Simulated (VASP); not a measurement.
# In4Sb3As (I-42m) in VASP: further runs, part 2 of 2

VASP 6.6.1. The steps go on from the part before.

## (3) Single point, PBE (36.77 Å³/atom)

This run uses another cell than the first one, of 36.77 Å³/atom.

INCAR reads:

```
SYSTEM = In4Sb3As
PREC = Accurate
ENCUT = 520
EDIFF = 1E-7
ISMEAR = -1
SIGMA = 0.02
LREAL = .False.
LASPH = .True.
NELM = 80
ALGO = Normal
ISIF = 2
LWAVE = .False.
LCHARG = .False.
GGA = PE
NBANDS = 46
```

KPOINTS reads:

```
regular mesh
0
Gamma
  4 4 4
  0 0 0
```

POSCAR reads:

```
In4Sb3As
1.0
   -3.3274180421      3.3274180421      6.6420337154
    3.3274180421     -3.3274180421      6.6420337154
    3.3274180421      3.3274180421     -6.6420337154
As In Sb
1 4 3
Direct
    0.0000000000      0.0000000000      0.0000000000
    0.6405060993      0.6405060993      0.5226899357
    0.8821838364      0.3594939007      0.0000000000
    0.1178161636      0.1178161636      0.4773100643
    0.3594939007      0.8821838364      0.0000000000
    0.2500000000      0.7500000000      0.5000000000
    0.5000000000      0.5000000000      0.0000000000
    0.7500000000      0.2500000000      0.5000000000
```

Potentials or basis: VASP PAW PBE potentials, release 64 (As, In_d, Sb).

Command:

```sh
> cat potpaw_PBE.64/As/POTCAR potpaw_PBE.64/In_d/POTCAR potpaw_PBE.64/Sb/POTCAR > POTCAR
> mpirun -np 1 vasp_std > vasp.out
```

OUTCAR:

```text
SYSTEM = In4Sb3As
   PREC = Accurate
   ENCUT = 520
   EDIFF = 1E-7
   ISMEAR = -1
   LREAL = .False.
   LASPH = .True.
   NELM = 80
   ISIF = 2
   GGA = PE

 ion  position               nearest neighbor table
   1  0.000  0.000  0.000-   2 2.76   3 2.76   4 2.76   5 2.76
   2  0.641  0.641  0.523-   1 2.76   6 2.91   8 2.91   7 2.94
   3  0.882  0.359  0.000-   1 2.76   6 2.91   8 2.91   7 2.94
   4  0.118  0.118  0.477-   1 2.76   6 2.91   8 2.91   7 2.94
   5  0.359  0.882  0.000-   1 2.76   8 2.91   6 2.91   7 2.94
   6  0.250  0.750  0.500-   2 2.91   4 2.91   3 2.91   5 2.91
   7  0.500  0.500  0.000-   2 2.94   3 2.94   5 2.94   4 2.94
   8  0.750  0.250  0.500-   2 2.91   4 2.91   5 2.91   3 2.91

  LATTYP: Found a body centered tetragonal cell.
 ALAT       =     6.6548360842
 C/A-ratio  =     1.9961524616

  Lattice vectors:

 A1 = (  -3.3274180421,   3.3274180421,   6.6420337154)
 A2 = (   3.3274180421,  -3.3274180421,   6.6420337154)
 A3 = (   3.3274180421,   3.3274180421,  -6.6420337154)

Analysis of symmetry for initial positions (statically):
=====================================================================
 Subroutine PRICEL returns:
 Original cell was already a primitive cell.

 Routine SETGRP: Setting up the symmetry group for a
 body centered tetragonal supercell.

 Subroutine GETGRP returns: Found  8 space group operations
 (whereof  8 operations were pure point group operations)
 out of a pool of 16 trial point group operations.

The static configuration has the point symmetry D_2d.

Analysis of symmetry for dynamics (positions and initial velocities):
=====================================================================
 Subroutine PRICEL returns:
 Original cell was already a primitive cell.

 Routine SETGRP: Setting up the symmetry group for a
 body centered tetragonal supercell.

 Subroutine GETGRP returns: Found  8 space group operations
 (whereof  8 operations were pure point group operations)
 out of a pool of 16 trial point group operations.

The dynamic configuration has the point symmetry D_2d.

 Subroutine INISYM returns: Found  8 space group operations
 (whereof  8 operations are pure point group operations),
 and found     1 'primitive' translations

----------------------------------------------------------------------------------------

                                     Primitive cell

  volume of cell :     294.1547

  direct lattice vectors                    reciprocal lattice vectors
    -3.327418042  3.327418042  6.642033715     0.000000000  0.150266661  0.075278148
     3.327418042 -3.327418042  6.642033715     0.150266661  0.000000000  0.075278148
     3.327418042  3.327418042 -6.642033715     0.150266661  0.150266661  0.000000000

  length of vectors
     8.140026630  8.140026630  8.140026630     0.168068049  0.168068049  0.212509150

  position of ions in fractional coordinates (direct lattice)
     0.000000000  0.000000000  0.000000000
     0.640506099  0.640506099  0.522689936
     0.882183836  0.359493901  0.000000000
     0.117816164  0.117816164  0.477310064
     0.359493901  0.882183836  0.000000000
[... 47 lines left out ...]
  0.500000  0.250000 -0.000000     16.000000
 -0.250000  0.250000  0.000000      4.000000
  0.500000  0.500000  0.000000      2.000000
  0.250000  0.250000  0.250000      2.000000
 -0.250000  0.250000  0.250000      4.000000
  0.500000  0.500000  0.250000      4.000000
 -0.250000  0.500000  0.250000      8.000000
 -0.250000 -0.250000  0.250000      2.000000
  0.500000  0.500000  0.500000      1.000000
   k-points           NKPTS =     13   k-points in BZ     NKDIM =     13   number of bands    NBANDS=     46
   number of dos      NEDOS =    301   number of ions     NIONS =      8
   total plane-waves  NPLWV = 262144
   dimension x,y,z NGX =    64 NGY =   64 NGZ =   64
   dimension x,y,z NGXF=   128 NGYF=  128 NGZF=  128
   ions per type =               1   4   3
   NGX,Y,Z   is equivalent  to a cutoff of  13.07, 13.07, 13.07 a.u.
   NGXF,Y,Z  is equivalent  to a cutoff of  26.14, 26.14, 26.14 a.u.
 SYSTEM =  In4Sb3As
   PREC   = accura    normal or accurate (medium, high low for compatibility)
   ISTART =      0    job   : 0-new  1-cont  2-samecut
   ICHARG =      2    charge: 1-file 2-atom 10-const
   ISPIN  =      1    spin polarized calculation?
   LNONCOLLINEAR =      F non collinear calculations
   LSORBIT =      F    spin-orbit coupling
   LASPH  =      T    aspherical Exc in radial PAW
   ENCUT  =  520.0 eV  38.22 Ry    6.18 a.u.  15.14 15.14 15.14*2*pi/ulx,y,z
   NELM   =     80;   NELMIN=  2; NELMDL= -5     # of ELM steps
   EDIFF  = 0.1E-06   stopping-criterion for ELM
   LREAL  =      F    real-space projection
   EDIFFG = 0.1E-05   stopping-criterion for IOM
   NSW    =      0    number of steps for IOM
   IBRION =     -1    ionic relax: 0-MD 1-quasi-New 2-CG
   NFREE  =      0    steps in history (QN), initial steepest desc. (CG)
   ISIF   =      2    stress and relaxation
   ISYM   =      2    0-nonsym 1-usesym 2-fastsym
   POTIM  = 0.5000    time-step for ionic-motion
   TEBEG  =    0.0;   TEEND  =   0.0 temperature during run
   PSTRESS=    0.0 pullay stress
   NELECT =      72.0000    total number of electrons
   NUPDOWN=      -1.0000    fix difference up-down
   EMIN   =  10.00;   EMAX   =-10.00  energy-range for DOS
   EFERMI =   0.00;   METHOD = LEGACY
   ISMEAR =    -1;   SIGMA  =   0.02  broadening in eV -4-tet -1-fermi 0-gaus
   EFERMI_NEDOS =   21; number of points for ismear=-14 and -15
   IALGO  =     38    algorithm
   IMIX   =      4    mixing-type and parameters
     AMIX     =   0.40;   BMIX     =  1.00
     AMIX_MAG =   1.60;   BMIX_MAG =  1.00
  volume/ion in A,a.u.               =      36.77       248.13
  Fermi-wavevector in a.u.,A,eV,Ry     =   1.024064  1.935200 14.268524  1.048707
  Thomas-Fermi vector in A             =   2.157831
   LORBIT       =      0    0 simple, 1 ext, 2 COOP (PROOUT), +10 PAW based schemes
   GGA     = PE    functional components
   LHFCALC =     F    Hartree Fock is set to
   AEXX    =    0.0000 exact exchange contribution
   IVDW    =     0    specifies the selected vdW correction
   LEPSILON=     F    determine dielectric tensor
   LRPA    =     F    only Hartree local field effects (RPA)
 non-spin polarized calculation
  energy-cutoff  :      520.00
  volume of cell :      294.15
 maximum number of plane-waves:      7961
 NGX is ok and might be reduce to    64
   NGX = 31   NGY = 31   NGZ = 31

 number of electron      72.0000009 magnetization

 Free energy of the ion-electron system (eV)
  ---------------------------------------------------
  ext. energy  EPLUGINS =         0.00000000
  ---------------------------------------------------
  free energy    TOTEN  =       -28.38422659 eV

  energy without entropy =      -28.38304100  energy(sigma->0) =      -28.38363379

 E-fermi :   3.7638     XC(G=0):  -8.2463

 val. band max:        3.7555186408   @ k =   0.0000   0.0000   0.0000
 cond. band min:       3.9820532470   @ k =   0.5000   0.5000   0.0000
 fundamental gap:      0.2265346062
 Fermi energy:         3.7637663281

 k-point     1 :       0.0000    0.0000    0.0000
  band No.  band energies     occupation
      1     -10.6779      2.00000
      2     -10.6461      2.00000
      3     -10.6422      2.00000
      4     -10.6001      2.00000
      5     -10.6001      2.00000
      6     -10.5993      2.00000
[... 626 lines left out ...]
     45       8.7704      0.00000
     46       8.7706      0.00000

------------------------ aborting loop because EDIFF is reached ----------------------------------------

  FORCE on cell =-STRESS in cart. coord.  units (eV):
  Direction    XX          YY          ZZ          XY          YZ          ZX
  --------------------------------------------------------------------------------------
  -------------------------------------------------------------------------------------
  Total       -3.6628921     -3.6628921     -3.6318575      0.0000000      0.0000000     -0.0000000
  in kB      -19.9507353    -19.9507353    -19.7816987      0.0000000      0.0000000     -0.0000000
  external PRESSURE =     -19.8943898 kB  Pullay stress =       0.0000000 kB

 VOLUME and BASIS-vectors are now :
 -----------------------------------------------------------------------------
  energy-cutoff  :      520.00
  volume of cell :      294.15
      direct lattice vectors                 reciprocal lattice vectors
    -3.327418042  3.327418042  6.642033715     0.000000000  0.150266661  0.075278148
     3.327418042 -3.327418042  6.642033715     0.150266661  0.000000000  0.075278148
     3.327418042  3.327418042 -6.642033715     0.150266661  0.150266661  0.000000000

 POSITION                                       TOTAL-FORCE (eV/Angst)
 -----------------------------------------------------------------------------------
      0.00000      0.00000      0.00000         0.000000      0.000000      0.000000
      1.73921      1.73921      5.03680        -0.008350     -0.008350     -0.013470
     -1.73921      1.73921      8.24727         0.008350     -0.008350      0.013470
      1.58821      1.58821     -1.60523         0.008350      0.008350     -0.013470
      1.73921     -1.73921      8.24727        -0.008350      0.008350      0.013470
      3.32742     -0.00000      3.32102         0.000000      0.000000     -0.000000
      0.00000      0.00000      6.64203        -0.000000      0.000000      0.000000
     -0.00000      3.32742      3.32102        -0.000000      0.000000      0.000000
 -----------------------------------------------------------------------------------
    total drift:                               -0.000001     -0.000001      0.000001

  FREE ENERGIE OF THE ION-ELECTRON SYSTEM (eV)
  ---------------------------------------------------
  free  energy   TOTEN  =       -28.3842265894 eV

  energy  without entropy=      -28.3830409953  energy(sigma->0) =      -28.38363379
```

It took 4.1 min on 1 thread of Intel Xeon Platinum 8559C (Emerald Rapids), shared host; peak memory 0.65 GiB.

Results:

| Item | Value |
| --- | --- |
| Free energy | -28.3842 eV |
| Pressure | -2.0 GPa |
| Largest force | 0.018 eV/Å |

Forces in eV/Å, atoms in the order of the input:
```
As   0.000  0.000  0.000
In  -0.008 -0.008 -0.013
In   0.008 -0.008  0.013
In   0.008  0.008 -0.013
In  -0.008  0.008  0.013
Sb   0.000  0.000  0.000
Sb   0.000  0.000  0.000
Sb   0.000  0.000  0.000
```

Caveat: spin-orbit coupling is left out, which moves the levels of the heavy elements.
